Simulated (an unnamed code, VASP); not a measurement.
# Pd in VASP and in the unnamed code

```
Pd
1.0
     2.72067    0.00000    0.00000
     0.00000    2.72067    0.00000
     0.00000    0.00000    3.82481
Pd
2
Direct
  0.00000 0.00000 0.00000
  0.50000 0.50000 0.50000
```

Alike in both runs: functional LDA; k mesh 11 × 11 × 8; occupations fermi-dirac, width 0.05 eV; collinear spin.

The unnamed code relaxed the structure, and its values are those at the end. VASP's run is a single point on that final structure, the one shown.

```csv
,VASP,unnamed code
version,VASP 6.6.1,unnamed code
potentials or method,"VASP PAW LDA potentials, release 64 (Pd)","plane waves (420 eV) with PAW, scalar-relativistic"
plane-wave cutoff (eV),520,420
valence electrons in the cell,20,36
```

VASP gave:

```
pressure (GPa)           : 0.3
net moment per atom (μB) : 0.00
```

Problem. What did the unnamed code give for the same quantities?

Solution. Pressure (GPa): 0.0; net moment per atom (μB): 0.00.

The unnamed code warns that its potentials were made for another functional, while VASP's fit it. LDA's correlation is that of Perdew and Zunger in VASP and of Perdew and Wang (1992) in the unnamed code. VASP's potentials hold 20 valence electrons a cell and the unnamed code's 36, so a difference there can come from the potentials and not from the codes. The unnamed code's warnings: seeded moment not kept.
